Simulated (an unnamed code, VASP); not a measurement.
# CdTe: VASP beside the unnamed code

```
CELL_PARAMETERS angstrom
0.01708 3.32582 3.28806
3.32582 0.01708 3.28806
3.34290 3.34290 0.00000
ATOMIC_POSITIONS crystal
Cd 0.00092 0.00092 0.99908
Te 0.24908 0.24908 0.25092
```

Change from the starting cell: strained cell.

Alike in both runs: functional PBE; k mesh 8 × 8 × 8; occupations gaussian, width 0.02 eV; no spin polarisation.

The unnamed code relaxed the structure, and its values are those at the end. VASP's run is a single point on that final structure, the one shown.

|  | VASP | unnamed code |
| --- | --- | --- |
| version | VASP 6.6.1 | unnamed code |
| potentials or method | VASP PAW PBE potentials, release 64 (Cd, Te), cutoff 500 eV | scalar-relativistic, plane waves, PAW |
| valence electrons in the cell | 18 | 36 |

```tsv
	VASP	unnamed code	unnamed code less VASP
gap on the k mesh at the Fermi level (eV)	0.55	0.55	+0.001
least direct gap on the mesh (eV)	0.55	0.55	+0.001
pressure (GPa)	0.0	-0.1	-0.10
```

The functional is the same, so the differences come from potentials, cutoffs and numerics. VASP's potentials hold 18 valence electrons a cell and the unnamed code's 36, so a difference there can come from the potentials and not from the codes. The unnamed code's warnings: stress scf threshold loose.

Neither program's run includes spin-orbit coupling.

How long it took:

|  | VASP | unnamed code |
| --- | --- | --- |
| wall time | not given | 11 s |
| run on | 1 core | 4 threads |
| processor | Intel Xeon 8259CL | Intel Xeon Platinum 8259CL (Skylake/Cascade Lake) |
| launch command | `mpirun -np 1 vasp_std > vasp.out` | `dft run input.yaml --threads 4 --pin off --max-ram 10240MiB --backend cpu --events-out ev --progress --plain --runs-dir out` |

Each time is that of a single run on a shared host, so it is rough. The unnamed code's time covers its whole relaxation, of 2 steps. The unnamed code was a development build. These times show the scale of the cost.
